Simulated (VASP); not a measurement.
Runs of VASP 6.6.1 on Te2Mo. The structure is that of space group Fm-3m (No. 225), or close to it. The cells are those of the table. 

```tsv
task	spin	cell	k mesh	gap on the mesh (eV)	pressure (GPa)	moment (μB)
single point	collinear, ferromagnetic start	a = 4.763 Å, angles 60.0°, 3 atoms	12 × 12 × 12	none	0.0	1.63
single point	collinear, ferromagnetic start	a = 4.721 Å, angles 60.0°, 3 atoms	4 × 4 × 4	none	(a)	1.65
relaxation of cell and atoms	off	relaxed from a = 5.052 Å, angles 60.0°, 3 atoms	4 × 4 × 4	none	-0.2	-
single point	off	a = 5.052 Å, angles 60.0°, 3 atoms	4 × 4 × 4	none	-11.4	-
single point	off	a = 4.721 Å, angles 60.0°, 3 atoms	4 × 4 × 4	none	(b)	-
```

Alike in all rows: level PBE; potentials or basis VASP PAW PBE potentials, release 64 (Te, Mo_sv); cutoff (eV) 500; smearing gaussian 0.1 eV.

**Question.** Fill in the values left out.

**Answer.** (a) 2.9; (b) -0.1.

Caveats: some runs use coarse meshes; spin-orbit coupling is left out, which moves the levels of the heavy elements.

A k mesh can miss the band edges, and the runs leave out spin-orbit coupling on Mo, Te.

A gap of «none» marks levels without a gap at the run's occupations.

Wall-clock times with 3 atoms in the input: PBE single point (4 runs), 19 s to 4.6 min each; PBE cell relaxation, 63 s. They ran on one MPI rank of Intel Xeon Platinum 8488C (Sapphire Rapids). Launch command: `mpirun -np 1 vasp_std > vasp.out`. Each time covers all that its run computed. The hosts were shared with other jobs.
